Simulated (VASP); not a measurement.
# SnTe (Fm-3m) in VASP: relaxation of cell and atoms with PBEsol+D3(BJ)

Aim: the relaxation of cell and atoms of SnTe with PBEsol+D3(BJ).

All numbers are computed with VASP 6.6.1; they aren't measurements. Logs are shortened: lines on timing, memory, paths and dates and some standing lists are left out, and cuts for length are marked.

## Step 1: The cell of the first run

The structure is cubic, space group Fm-3m (No. 225). The conventional cell has a = 6.200 Å, b = 6.200 Å, c = 6.200 Å, α = 90.00°, β = 90.00°, γ = 90.00°. Within 4.1 Å of Sn (site symmetry m-3m) lie 6 Te at 3.10 Å. Te (site symmetry m-3m) has 6 Sn at 3.10 Å within 4.1 Å.

## Step 2: Relaxation of cell and atoms, PBEsol+D3(BJ)

INCAR

```
SYSTEM = SnTe
ALGO = Normal
EDIFF = 1E-7
EDIFFG = -0.002
ENCUT = 500
GGA = PS
GGA_COMPAT = .False.
IBRION = 2
ISIF = 3
ISMEAR = 0
IVDW = 12
LASPH = .True.
LCHARG = .False.
LREAL = .False.
LWAVE = .False.
NELM = 120
NELMIN = 4
NSW = 100
PREC = Accurate
SIGMA = 0.01
```

KPOINTS

```
k-points
0
Gamma
  10 10 10
  0 0 0
```

POSCAR

```
SnTe
1.0
    0.0000000000      3.1002224154      3.1002224154
    3.1002224154      0.0000000000      3.1002224154
    3.1002224154      3.1002224154      0.0000000000
Sn Te
1 1
Direct
    0.0000000000      0.0000000000      0.0000000000
    0.5000000000      0.5000000000      0.5000000000
```

Potentials or basis: VASP PAW PBE potentials, release 64 (Sn_d, Te).

The run is started by

```bash
cat potpaw_PBE.64/Sn_d/POTCAR potpaw_PBE.64/Te/POTCAR > POTCAR
mpirun -np 1 vasp_std > vasp.out
```

OUTCAR:

```text
SYSTEM = SnTe
   EDIFF = 1E-7
   EDIFFG = -0.002
   ENCUT = 500
   GGA = PS
   IBRION = 2
   ISIF = 3
   ISMEAR = 0
   IVDW = 12
   LASPH = .True.
   LREAL = .False.
   NELM = 120
   NELMIN = 4
   NSW = 100
   PREC = Accurate
 IVDW          = 12

 ion  position               nearest neighbor table
   1  0.000  0.000  0.000-   2 3.10   2 3.10   2 3.10   2 3.10   2 3.10   2 3.10
   2  0.500  0.500  0.500-   1 3.10   1 3.10   1 3.10   1 3.10   1 3.10   1 3.10

  LATTYP: Found a face centered cubic cell.
 ALAT       =     6.2004448308

  Lattice vectors:

 A1 = (   0.0000000000,   3.1002224154,   3.1002224154)
 A2 = (   3.1002224154,   0.0000000000,   3.1002224154)
 A3 = (   3.1002224154,   3.1002224154,   0.0000000000)

Analysis of symmetry for initial positions (statically):
=====================================================================
 Subroutine PRICEL returns:
 Original cell was already a primitive cell.

 Routine SETGRP: Setting up the symmetry group for a
 face centered cubic supercell.

 Subroutine GETGRP returns: Found 48 space group operations
 (whereof 48 operations were pure point group operations)
 out of a pool of 48 trial point group operations.

The static configuration has the point symmetry O_h .

Analysis of symmetry for dynamics (positions and initial velocities):
=====================================================================
 Subroutine PRICEL returns:
 Original cell was already a primitive cell.

 Routine SETGRP: Setting up the symmetry group for a
 face centered cubic supercell.

 Subroutine GETGRP returns: Found 48 space group operations
 (whereof 48 operations were pure point group operations)
 out of a pool of 48 trial point group operations.

The dynamic configuration has the point symmetry O_h .

 Subroutine INISYM returns: Found 48 space group operations
 (whereof 48 operations are pure point group operations),
 and found     1 'primitive' translations

----------------------------------------------------------------------------------------

                                     Primitive cell

  volume of cell :      59.5948

  direct lattice vectors                    reciprocal lattice vectors
     0.000000000  3.100222415  3.100222415    -0.161278751  0.161278751  0.161278751
     3.100222415  0.000000000  3.100222415     0.161278751 -0.161278751  0.161278751
     3.100222415  3.100222415  0.000000000     0.161278751  0.161278751 -0.161278751

  length of vectors
     4.384376586  4.384376586  4.384376586     0.279342991  0.279342991  0.279342991

  position of ions in fractional coordinates (direct lattice)
     0.000000000  0.000000000  0.000000000
     0.500000000  0.500000000  0.500000000

  ion indices of the primitive-cell ions
   primitive index   ion index
                 1           1
                 2           2

----------------------------------------------------------------------------------------

 KPOINTS: k-points

Automatic generation of k-mesh.
 Grid dimensions read from file:
 generate k-points for:   10   10   10

 Generating k-lattice:

  Cartesian coordinates                     Fractional coordinates (reciprocal lattice)
    -0.016127875  0.016127875  0.016127875     0.100000000  0.000000000  0.000000000
     0.016127875 -0.016127875  0.016127875     0.000000000  0.100000000  0.000000000
     0.016127875  0.016127875 -0.016127875     0.000000000  0.000000000  0.100000000

  Length of vectors
     0.027934299  0.027934299  0.027934299

  Shift w.r.t. Gamma in fractional coordinates (k-lattice)
     0.000000000  0.000000000  0.000000000

 Subroutine IBZKPT returns following result:
 ===========================================

 Found     47 irreducible k-points:

 Following reciprocal coordinates:
            Coordinates               Weight
  0.000000  0.000000  0.000000      1.000000
  0.100000  0.000000  0.000000      8.000000
  0.200000  0.000000  0.000000      8.000000
  0.300000  0.000000  0.000000      8.000000
  0.400000  0.000000  0.000000      8.000000
  0.500000  0.000000  0.000000      4.000000
[... 16 lines left out ...]
  0.300000  0.300000  0.000000      6.000000
  0.400000  0.300000  0.000000     24.000000
 [... further k-points ...]
   k-points           NKPTS =     47   k-points in BZ     NKDIM =     47   number of bands    NBANDS=     14
   number of dos      NEDOS =    301   number of ions     NIONS =      2
   total plane-waves  NPLWV =  32768
   dimension x,y,z NGX =    32 NGY =   32 NGZ =   32
   dimension x,y,z NGXF=    64 NGYF=   64 NGZF=   64
   ions per type =               1   1
   NGX,Y,Z   is equivalent  to a cutoff of  12.13, 12.13, 12.13 a.u.
   NGXF,Y,Z  is equivalent  to a cutoff of  24.27, 24.27, 24.27 a.u.
 SYSTEM =  SnTe
   PREC   = accura    normal or accurate (medium, high low for compatibility)
   ISTART =      0    job   : 0-new  1-cont  2-samecut
   ICHARG =      2    charge: 1-file 2-atom 10-const
   ISPIN  =      1    spin polarized calculation?
   LNONCOLLINEAR =      F non collinear calculations
   LSORBIT =      F    spin-orbit coupling
   LASPH  =      T    aspherical Exc in radial PAW
   ENCUT  =  500.0 eV  36.75 Ry    6.06 a.u.   7.99  7.99  7.99*2*pi/ulx,y,z
   NELM   =    120;   NELMIN=  4; NELMDL= -5     # of ELM steps
   EDIFF  = 0.1E-06   stopping-criterion for ELM
   LREAL  =      F    real-space projection
   EDIFFG = -.2E-02   stopping-criterion for IOM
   NSW    =    100    number of steps for IOM
   IBRION =      2    ionic relax: 0-MD 1-quasi-New 2-CG
   NFREE  =      1    steps in history (QN), initial steepest desc. (CG)
   ISIF   =      3    stress and relaxation
   ISYM   =      2    0-nonsym 1-usesym 2-fastsym
   POTIM  = 0.5000    time-step for ionic-motion
   TEBEG  =    0.0;   TEEND  =   0.0 temperature during run
   PSTRESS=    0.0 pullay stress
   NELECT =      20.0000    total number of electrons
   NUPDOWN=      -1.0000    fix difference up-down
   EMIN   =  10.00;   EMAX   =-10.00  energy-range for DOS
   EFERMI =   0.00;   METHOD = LEGACY
   ISMEAR =     0;   SIGMA  =   0.01  broadening in eV -4-tet -1-fermi 0-gaus
   EFERMI_NEDOS =   21; number of points for ismear=-14 and -15
   IALGO  =     38    algorithm
   IMIX   =      4    mixing-type and parameters
     AMIX     =   0.40;   BMIX     =  1.00
     AMIX_MAG =   1.60;   BMIX_MAG =  1.00
  volume/ion in A,a.u.               =      29.80       201.08
  Fermi-wavevector in a.u.,A,eV,Ry     =   1.137667  2.149880 17.609845  1.294287
  Thomas-Fermi vector in A             =   2.274372
   LORBIT       =      0    0 simple, 1 ext, 2 COOP (PROOUT), +10 PAW based schemes
   GGA     = PS    functional components
   LHFCALC =     F    Hartree Fock is set to
   AEXX    =    0.0000 exact exchange contribution
   IVDW    =    12    specifies the selected vdW correction
   LEPSILON=     F    determine dielectric tensor
   LRPA    =     F    only Hartree local field effects (RPA)
 conjugate gradient relaxation of ions
 non-spin polarized calculation
 Gauss-broadening in eV      SIGMA  =   0.01
  energy-cutoff  :      500.00
  volume of cell :       59.59
 maximum number of plane-waves:      1524
   NGX = 15   NGY = 15   NGZ = 15

 number of electron      20.0000002 magnetization

 Free energy of the ion-electron system (eV)
  ---------------------------------------------------
  ext. energy  EPLUGINS =         0.00000000
  ---------------------------------------------------
  free energy    TOTEN  =        -8.32133995 eV

  energy without entropy =       -8.32133995  energy(sigma->0) =       -8.32133995

 E-fermi :   7.3918     XC(G=0):  -9.8701

 val. band max:        7.3448695154   @ k =   0.5000   0.0000   0.0000
 cond. band min:       7.6353061587   @ k =   0.5000   0.0000   0.0000
 fundamental gap:      0.2904366433
 Fermi energy:         7.3918206526

 k-point     1 :       0.0000    0.0000    0.0000
  band No.  band energies     occupation
      1     -14.3815      2.00000
      2     -14.3815      2.00000
      3     -14.3716      2.00000
      4     -14.3716      2.00000
      5     -14.3716      2.00000
      6      -5.7653      2.00000
      7       2.9164      2.00000
      8       5.1607      2.00000
      9       5.1607      2.00000
     10       5.1607      2.00000
     11      10.8624      0.00000
     12      10.8624      0.00000
     13      10.8624      0.00000
     14      12.0552      0.00000

 k-point     2 :       0.1000    0.0000    0.0000
  band No.  band energies     occupation
      1     -14.3820      2.00000
      2     -14.3820      2.00000
      3     -14.3714      2.00000
      4     -14.3709      2.00000
      5     -14.3709      2.00000
      6      -5.6741      2.00000
      7       2.3280      2.00000
      8       5.1747      2.00000
      9       5.1747      2.00000
     10       5.5948      2.00000
     11      10.3503      0.00000
     12      10.3503      0.00000
     13      10.3794      0.00000
     14      11.9782      0.00000

 k-point     3 :       0.2000    0.0000    0.0000
  band No.  band energies     occupation
      1     -14.3836      2.00000
      2     -14.3836      2.00000
      3     -14.3710      2.00000
      4     -14.3689      2.00000
      5     -14.3689      2.00000
      6      -5.4093      2.00000
      7       1.2170      2.00000
      8       5.2250      2.00000
      9       5.2250      2.00000
     10       6.2507      2.00000
     11       9.4194      0.00000
     12       9.4194      0.00000
     13       9.5057      0.00000
     14      12.1428      0.00000

 k-point     4 :       0.3000    0.0000    0.0000
  band No.  band energies     occupation
      1     -14.3858      2.00000
      2     -14.3858      2.00000
      3     -14.3705      2.00000
      4     -14.3661      2.00000
      5     -14.3661      2.00000
      6      -5.0066      2.00000
      7       0.0858      2.00000
      8       5.3229      2.00000
      9       5.3229      2.00000
     10       6.7287      2.00000
     11       8.5549      0.00000
     12       8.5549      0.00000
     13       8.6844      0.00000
     14      12.8671      0.00000

 k-point     5 :       0.4000    0.0000    0.0000
  band No.  band energies     occupation
      1     -14.3877      2.00000
      2     -14.3877      2.00000
      3     -14.3700      2.00000
      4     -14.3638      2.00000
      5     -14.3638      2.00000
      6      -4.5688      2.00000
      7      -0.8249      2.00000
      8       5.4475      2.00000
      9       5.4475      2.00000
     10       7.0790      2.00000
     11       7.9325      0.00000
[... 276 lines left out ...]
 k-point    22 :      -0.2000    0.2000    0.0000
  band No.  band energies     occupation
      1     -14.3867      2.00000
      2     -14.3858      2.00000
      3     -14.3697      2.00000
      4     -14.3667      2.00000
      5     -14.3652      2.00000
      6      -4.8747      2.00000
      7       0.1657      2.00000
      8       3.6308      2.00000
      9       5.6843      2.00000
     10       7.1226      2.00000
     11       8.0104      0.00000
     12       8.0492      0.00000
     13      11.1651      0.00000
     14      12.7366      0.00000

 k-point    23 :       0.3000    0.3000    0.0000
  band No.  band energies     occupation
      1     -14.3961      2.00000
      2     -14.3777      2.00000
      3     -14.3749      2.00000
      4     -14.3628      2.00000
      5     -14.3628      2.00000
      6      -4.7710      2.00000
      7       0.7723      2.00000
      8       3.9261      2.00000
      9       3.9261      2.00000
     10       4.2357      2.00000
     11       9.8782      0.00000
     12      10.7311      0.00000
     13      11.7164      0.00000
     14      11.7164      0.00000

 k-point    24 :       0.4000    0.3000    0.0000
  band No.  band energies     occupation
      1     -14.3988      2.00000
      2     -14.3778      2.00000
      3     -14.3748      2.00000
      4     -14.3613      2.00000
      5     -14.3609      2.00000
      6      -4.4532      2.00000
      7       0.3976      2.00000
      8       3.2118      2.00000
      9       3.8042      2.00000
     10       4.0594      2.00000
     11       9.8992      0.00000
     12      11.4464      0.00000
     13      11.5237      0.00000
     14      11.9877      0.00000

 [... further k-points ...]

------------------------ aborting loop because EDIFF is reached ----------------------------------------

 Edisp (eV)   -0.81596

 E8    (eV) :    -0.5639

  FORCE on cell =-STRESS in cart. coord.  units (eV):
  Direction    XX          YY          ZZ          XY          YZ          ZX
  --------------------------------------------------------------------------------------
  -------------------------------------------------------------------------------------
  Total       0.00279     0.00279     0.00279     0.00000     0.00000    -0.00000
  in kB       0.07500     0.07500     0.07500     0.00000     0.00000    -0.00000
  external pressure =        0.07 kB  Pullay stress =        0.00 kB

 VOLUME and BASIS-vectors are now :
 -----------------------------------------------------------------------------
  energy-cutoff  :      500.00
  volume of cell :       59.59
      direct lattice vectors                 reciprocal lattice vectors
     0.000000000  3.100222415  3.100222415    -0.161278751  0.161278751  0.161278751
     3.100222415  0.000000000  3.100222415     0.161278751 -0.161278751  0.161278751
     3.100222415  3.100222415  0.000000000     0.161278751  0.161278751 -0.161278751

 POSITION                                       TOTAL-FORCE (eV/Angst)
 -----------------------------------------------------------------------------------
      0.00000      0.00000      0.00000        -0.000000      0.000000     -0.000000
      3.10022      3.10022      3.10022         0.000000     -0.000000      0.000000
 -----------------------------------------------------------------------------------
    total drift:                                0.000000     -0.000000     -0.000000

  FREE ENERGIE OF THE ION-ELECTRON SYSTEM (eV)
  ---------------------------------------------------
  free  energy   TOTEN  =        -9.1372994343 eV

  energy  without entropy=       -9.1372994343  energy(sigma->0) =       -9.13729943

 reached required accuracy - stopping structural energy minimisation
```

Run time: 27 s. Hardware: 1 thread of Intel Xeon 8481C, shared host; peak memory 0.21 GiB.

What came out:

```yaml
Free_energy: -9.1373 eV
Pressure_after_relaxing: 0.0 GPa
Band_gap_on_the_k_mesh: 0.29 eV
Dispersion_energy_per_atom: -0.408 eV
```

Final structure:
```xyz
2
Lattice="0.0000 3.1002 3.1002 3.1002 0.0000 3.1002 3.1002 3.1002 0.0000" Properties=species:S:1:pos:R:3 pbc="T T T"
Sn    0.0000    0.0000    0.0000
Te    3.1002    3.1002    3.1002
```

Caveat: the relaxation stopped at its first step, so nothing moved; semilocal functionals underestimate gaps, and a narrow one can read as zero; the PAW data sets were made with another functional, which shifts forces and pressure a little; spin-orbit coupling is left out, which moves the levels of the heavy elements. A k mesh can miss the band edges.
